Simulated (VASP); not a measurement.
# C18N in VASP: a series of runs

The runs below take C18N through single point, with PBE+D3(BJ).

Program: VASP 6.6.1. These are calculated values, not measurements. Logs are shortened: lines on timing, memory, paths and dates and some standing lists are left out, and cuts for length are marked.

## (1) The cell of the first run

The cell holds a slab with vacuum, 19 atoms: a = 7.398 Å, b = 7.398 Å, c = 12.000 Å, α = 90.00°, β = 90.00°, γ = 120.00°.

## (2) Single point, PBE+D3(BJ), collinear spin, ferromagnetic start

The input, INCAR:

```
SYSTEM = C18N
PREC = Accurate
ENCUT = 520
EDIFF = 1E-6
ISMEAR = -1
SIGMA = 0.02
LREAL = Auto
LASPH = .True.
NELM = 150
ALGO = Normal
ISIF = 2
LWAVE = .False.
LCHARG = .False.
ISPIN = 2
MAGMOM = 0 0 0 0 0 0 0 0 0 0 0 0 0 0 0 0 0 0 0.28
LORBIT = 11
GGA = PE
IVDW = 12
NBANDS = 58
```

The input, KPOINTS:

```
Automatic mesh
0
Gamma
  2 2 1
  0 0 0
```

The input, POSCAR:

```
C18N
1.0
    7.3980000000      0.0000000000      0.0000000000
   -3.6990000000      6.4068560000      0.0000000000
    0.0000000000      0.0000000000     12.0000000000
C N
18 1
Direct
   -0.0079294752     -0.0072890666      0.0914250000
    0.2113511821      0.1036701933      0.0749166667
   -0.0014403192      0.3366705916      0.0772833333
    0.2210536517      0.4472708611      0.0703833333
    0.0000851330      0.6657555594      0.0815916667
    0.2254032320      0.7821933254      0.0805916667
    0.3273119208     -0.0000936497      0.0816166667
    0.5491844827      0.1143462566      0.0854333333
    0.3266377369      0.3304584963      0.0777083333
    0.5422164411      0.4391233391      0.0802833333
    0.3372721109      0.6761662819      0.0690250000
    0.5583165117      0.7752164244      0.0788833333
    0.6557895189     -0.0055877641      0.1082583333
    0.8886305566      0.1111621675      0.1056000000
    0.6650146544      0.3307862702      0.0876083333
    0.8911539093      0.4507046826      0.0902666667
    0.6606149952      0.6601053621      0.0727500000
    0.8788743905      0.7677244502      0.0812583333
    0.7582653562      0.0298586389      0.2127666667
```

Potentials or basis: VASP PAW PBE potentials, release 64 (C, N).

On the command line:

```console
$ cat potpaw_PBE.64/C/POTCAR potpaw_PBE.64/N/POTCAR > POTCAR
$ mpirun -np 1 vasp_std > vasp.out
```

OUTCAR:

```text
SYSTEM = C18N
   PREC = Accurate
   ENCUT = 520
   EDIFF = 1E-6
   ISMEAR = -1
   LREAL = Auto
   LASPH = .True.
   NELM = 150
   ISIF = 2
   ISPIN = 2
   LORBIT = 11
   GGA = PE
   IVDW = 12
 IVDW          = 12

 ion  position               nearest neighbor table
   1  0.992  0.993  0.091-   2 1.42  14 1.43  18 1.45
   2  0.211  0.104  0.075-   7 1.41   1 1.42   9 1.45
   3  0.999  0.337  0.077-  16 1.43   4 1.43  14 1.48
   4  0.221  0.447  0.070-   3 1.43   9 1.43  11 1.47
   5  0.000  0.666  0.082-  16 1.38  18 1.43   6 1.44
   6  0.225  0.782  0.081-   7 1.40  11 1.40   5 1.44
   7  0.327  1.000  0.082-   6 1.40   2 1.41   8 1.42
   8  0.549  0.114  0.085-  15 1.39   7 1.42  13 1.48
   9  0.327  0.330  0.078-  10 1.38   4 1.43   2 1.45
  10  0.542  0.439  0.080-   9 1.38  17 1.42  15 1.48
  11  0.337  0.676  0.069-   6 1.40  12 1.42   4 1.47
  12  0.558  0.775  0.079-  17 1.40  11 1.42  13 1.45
  13  0.656  0.994  0.108-  19 1.42  12 1.45   8 1.48  14 1.49
  14  0.889  0.111  0.106-   1 1.43   3 1.48  13 1.49  19 1.54
  15  0.665  0.331  0.088-   8 1.39  16 1.45  10 1.48
  16  0.891  0.451  0.090-   5 1.38   3 1.43  15 1.45
  17  0.661  0.660  0.073-  12 1.40  18 1.40  10 1.42
  18  0.879  0.768  0.081-  17 1.40   5 1.43   1 1.45
  19  0.758  0.030  0.213-  13 1.42  14 1.54

  LATTYP: Found a hexagonal cell.
 ALAT       =     7.3980000000
 C/A-ratio  =     1.6220600162

  Lattice vectors:

 A1 = (   7.3980000000,   0.0000000000,   0.0000000000)
 A2 = (  -3.6990000000,   6.4068560000,   0.0000000000)
 A3 = (   0.0000000000,   0.0000000000,  12.0000000000)

Analysis of symmetry for initial positions (statically):
=====================================================================
 Subroutine PRICEL returns:
 Original cell was already a primitive cell.

 Routine SETGRP: Setting up the symmetry group for a
 hexagonal supercell.

 Subroutine GETGRP returns: Found  1 space group operations
 (whereof  1 operations were pure point group operations)
 out of a pool of 24 trial point group operations.

The static configuration has the point symmetry C_1 .

Analysis of symmetry for dynamics (positions and initial velocities):
=====================================================================
 Subroutine PRICEL returns:
 Original cell was already a primitive cell.

 Routine SETGRP: Setting up the symmetry group for a
 hexagonal supercell.

 Subroutine GETGRP returns: Found  1 space group operations
 (whereof  1 operations were pure point group operations)
 out of a pool of 24 trial point group operations.

The dynamic configuration has the point symmetry C_1 .

Analysis of structural, dynamic, and magnetic symmetry:
=====================================================================
 Subroutine PRICEL returns:
 Original cell was already a primitive cell.

 Routine SETGRP: Setting up the symmetry group for a
 hexagonal supercell.

 Subroutine GETGRP returns: Found  1 space group operations
 (whereof  1 operations were pure point group operations)
 out of a pool of 24 trial point group operations.

The overall configuration has the point symmetry C_1 .

 Subroutine INISYM returns: Found  1 space group operations
 (whereof  1 operations are pure point group operations),
 and found     1 'primitive' translations

----------------------------------------------------------------------------------------

                                     Primitive cell

  volume of cell :     568.7750

  direct lattice vectors                    reciprocal lattice vectors
     7.398000000  0.000000000  0.000000000     0.135171668  0.078041398  0.000000000
    -3.699000000  6.406856000  0.000000000     0.000000000  0.156082796  0.000000000
     0.000000000  0.000000000 12.000000000     0.000000000  0.000000000  0.083333333

  length of vectors
     7.398000000  7.398000054 12.000000000     0.156082797  0.156082796  0.083333333

  position of ions in fractional coordinates (direct lattice)
     0.992070525  0.992710933  0.091425000
     0.211351182  0.103670193  0.074916667
[... 57 lines left out ...]

 val. band max:       -2.1669957998   @ k =   0.5000   0.5000   0.0000
 cond. band min:      -2.1454330137   @ k =   0.0000   0.5000   0.0000
 fundamental gap:      0.0215627860
 Fermi energy:        -2.1562163916

 spin component 1

 k-point     1 :       0.0000    0.0000    0.0000
  band No.  band energies     occupation
      1     -22.7801      1.00000
      2     -20.8902      1.00000
      3     -19.1167      1.00000
      4     -19.0191      1.00000
      5     -18.9663      1.00000
      6     -18.8916      1.00000
[... 42 lines left out ...]
     49       3.6947      0.00000
     50       4.3812      0.00000
[... 157 lines left out ...]
     49       3.8449      0.00000
     50       4.2401      0.00000
 Fermi energy:        -2.1562163916

 spin component 2

 k-point     1 :       0.0000    0.0000    0.0000
  band No.  band energies     occupation
      1     -22.5827      1.00000
      2     -20.8210      1.00000
      3     -19.1167      1.00000
      4     -19.0197      1.00000
      5     -18.9646      1.00000
      6     -18.8918      1.00000
[... 42 lines left out ...]
     49       3.6878      0.00000
     50       4.4194      0.00000
[... 157 lines left out ...]
     49       3.8485      0.00000
     50       4.2422      0.00000
 [bands above 50 left out]

------------------------ aborting loop because EDIFF is reached ----------------------------------------

 Edisp (eV)   -1.68933

 E8    (eV) :    -0.5232

  FORCE on cell =-STRESS in cart. coord.  units (eV):
  Direction    XX          YY          ZZ          XY          YZ          ZX
  --------------------------------------------------------------------------------------
  -------------------------------------------------------------------------------------
  Total       2.65060     4.99919    -0.32892    -2.49096     2.43095     0.93669
  in kB       7.46646    14.08217    -0.92653    -7.01677     6.84771     2.63856
  external pressure =        6.87 kB  Pullay stress =        0.00 kB

 VOLUME and BASIS-vectors are now :
 -----------------------------------------------------------------------------
  energy-cutoff  :      520.00
  volume of cell :      568.78
      direct lattice vectors                 reciprocal lattice vectors
     7.398000000  0.000000000  0.000000000     0.135171668  0.078041398  0.000000000
    -3.699000000  6.406856000  0.000000000     0.000000000  0.156082796  0.000000000
     0.000000000  0.000000000 12.000000000     0.000000000  0.000000000  0.083333333

 POSITION                                       TOTAL-FORCE (eV/Angst)
 -----------------------------------------------------------------------------------
      3.66730      6.36016      1.09710         1.108470     -0.886533     -1.837706
      1.18010      0.66420      0.89900        -0.535868      0.873068      1.385634
      6.14200      2.15700      0.92740         0.376906      0.516683      1.598132
     -0.01910      2.86560      0.84460        -0.990778     -0.041815     -0.102299
     -2.46200      4.26540      0.97910        -0.031601      1.506858      0.255660
     -1.22580      5.01140      0.96710        -1.488121     -1.224056     -0.290756
[... 11 lines left out ...]
      3.66210      4.91870      0.97510         1.383029      2.027281      0.378654
      5.49920      0.19130      2.55320         0.538513      1.526049      0.298140
 -----------------------------------------------------------------------------------
    total drift:                                0.006611      0.020584      0.020404

  FREE ENERGIE OF THE ION-ELECTRON SYSTEM (eV)
  ---------------------------------------------------
  free  energy   TOTEN  =      -170.7272030924 eV

  energy  without entropy=     -170.7204935668  energy(sigma->0) =     -170.72384833

 total charge

# of ion       s       p       d       tot
------------------------------------------
    1        0.865   1.759   0.000   2.624
    2        0.863   1.774   0.000   2.637
    3        0.858   1.740   0.000   2.598
    4        0.858   1.747   0.000   2.605
    5        0.865   1.796   0.000   2.660
    6        0.865   1.812   0.000   2.677
[... 11 lines left out ...]
   18        0.862   1.780   0.000   2.641
   19        1.323   2.331   0.000   3.654
--------------------------------------------------
tot         16.828  34.402   0.000  51.230

 magnetization (x)

# of ion       s       p       d       tot
------------------------------------------
    1        0.002  -0.001   0.000   0.001
    2        0.001   0.001   0.000   0.002
    3        0.001   0.000   0.000   0.002
    4        0.000  -0.003   0.000  -0.003
    5        0.000   0.000   0.000   0.000
    6        0.000   0.002   0.000   0.002
[... 11 lines left out ...]
   18       -0.000  -0.004   0.000  -0.004
   19        0.010   0.364   0.000   0.374
--------------------------------------------------
tot          0.017   0.345   0.000   0.362
```

Wall time 18 min (1 thread of Intel Xeon Platinum 8259CL at 2.50GHz (Skylake/Cascade Lake), shared host); peak memory 0.85 GiB.

What came out:

| Item | Value |
| --- | --- |
| Free energy | -170.7272 eV |
| Largest force | 2.987 eV/Å |
| Net moment | 0.50 μB per cell |
| Site moments | C +0.00, -0.00, +0.01, -0.01 (each value once); N +0.37 μB |
| Valence electrons inside the program's atomic spheres | C 2.62, 2.64, 2.60, 2.66, 2.68, 2.63, 2.61, 2.69 (each value once); N 3.65 |
| Dispersion energy per atom | -0.089 eV |

Forces on the atoms (eV/Å):
```
C    1.108 -0.887 -1.838
C   -0.536  0.873  1.386
C    0.377  0.517  1.598
C   -0.991 -0.042 -0.102
C   -0.032  1.507  0.256
C   -1.488 -1.224 -0.291
C    0.736  1.001 -0.682
C    0.189 -0.514  0.384
C   -0.527 -0.446 -0.564
C    2.629 -0.381 -0.376
C    1.180 -2.143  0.725
C   -2.287 -0.625 -0.990
C   -0.225 -0.522 -0.562
C    0.017  0.800  0.818
C   -1.798  1.121 -0.107
C    0.319 -2.637 -1.367
C   -0.593  0.048  1.035
C    1.383  2.027  0.379
N    0.539  1.526  0.298
```

Levels at points of the mesh, in eV from the Fermi level:
Spin up:
```csv
k point,band 35,band 36,band 37,band 38,band 39,band 40,band 41,band 42,band 43,band 44
"(0.00, 0.00, 0.00)",-2.83,-2.66,-1.20,-0.49,0.19,0.23,1.51,3.50,3.76,4.83
"(0.50, 0.00, 0.00)",-2.48,-2.36,-2.21,-1.04,-0.52,0.96,2.21,2.60,2.94,4.01
"(0.00, 0.50, 0.00)",-2.53,-2.36,-2.19,-1.12,-1.04,1.59,2.24,2.59,2.71,4.16
"(0.50, 0.50, 0.00)",-2.50,-2.36,-2.16,-1.20,-1.00,1.68,2.25,2.62,2.76,4.06
```
Spin down:
| k point | band 36 | band 37 | band 38 | band 39 | band 40 | band 41 |
| --- | --- | --- | --- | --- | --- | --- |
| (0.00, 0.00, 0.00) | -2.60 | -0.49 | -0.13 | 0.18 | 0.42 | 1.54 |
| (0.50, 0.00, 0.00) | -2.37 | -2.20 | -0.47 | 0.13 | 0.99 | 2.20 |
| (0.00, 0.50, 0.00) | -2.35 | -2.18 | -1.00 | 0.01 | 1.61 | 2.30 |
| (0.50, 0.50, 0.00) | -2.29 | -2.17 | -1.03 | -0.01 | 1.71 | 2.35 |

Caveat: the k points lie up to 0.49 Å⁻¹ apart; there is no dipole correction, which matters where the two faces differ.

(Part 1 of 2 ends here.)
